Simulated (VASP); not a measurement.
Here is a VASP 6.6.1 calculation.

Contents of INCAR:

```
  PREC = Accurate
  ENCUT = 500
  EDIFF = 1E-6
  ISMEAR = 0
  SIGMA = 0.15
  LREAL = F
  LASPH = T
  NELM = 120
  ALGO = Normal
  ISIF = 2
  LWAVE = F
  LCHARG = F
  GGA = PE
  NBANDS = 44
  GGA_COMPAT = F
```

KPOINTS

```
regular mesh
0
Gamma
  3 3 2
```

Contents of POSCAR:

```
ScAgSbCl
1.0
    4.0591043136      0.0000000000      0.0000000000
    0.0000000000      4.0591043136      0.0000000000
    0.0000000000      0.0000000000     12.5810330163
Sc Ag Sb Cl
2 2 2 2
Direct
    0.5000000000      0.0000000000      0.1712224191
    0.0000000000      0.5000000000      0.8287775809
    0.0000000000      0.0000000000      0.5000000000
    0.5000000000      0.5000000000      0.5000000000
    0.0000000000      0.0000000000      0.0000000000
    0.5000000000      0.5000000000      0.0000000000
    0.5000000000      0.0000000000      0.7475109605
    0.0000000000      0.5000000000      0.2524890395
```

Potentials or basis: VASP PAW PBE potentials, release 64 (Sc_sv, Ag, Sb, Cl).

Run with:

```bash
$ cat potpaw_PBE.64/Sc_sv/POTCAR potpaw_PBE.64/Ag/POTCAR potpaw_PBE.64/Sb/POTCAR potpaw_PBE.64/Cl/POTCAR > POTCAR
$ mpirun -np 1 vasp_std > vasp.out
```

Question: Predict the pressure.

Answer: 0.4 GPa.

Question: Estimate the largest force.

Answer: 0.004 eV/Å.

Stress tensor (GPa, compression positive):
```
0.34 0.00 0.00
0.00 0.34 0.00
0.00 0.00 0.45
```

Caveat: the k points lie up to 0.52 Å⁻¹ apart, too coarse for converged energies and pressures of a metal.

Run time: the PBE single point behind this (8 atoms in its input) needed 92 s of wall time on one MPI rank of Intel Xeon (Emerald Rapids). The host was shared with other jobs.
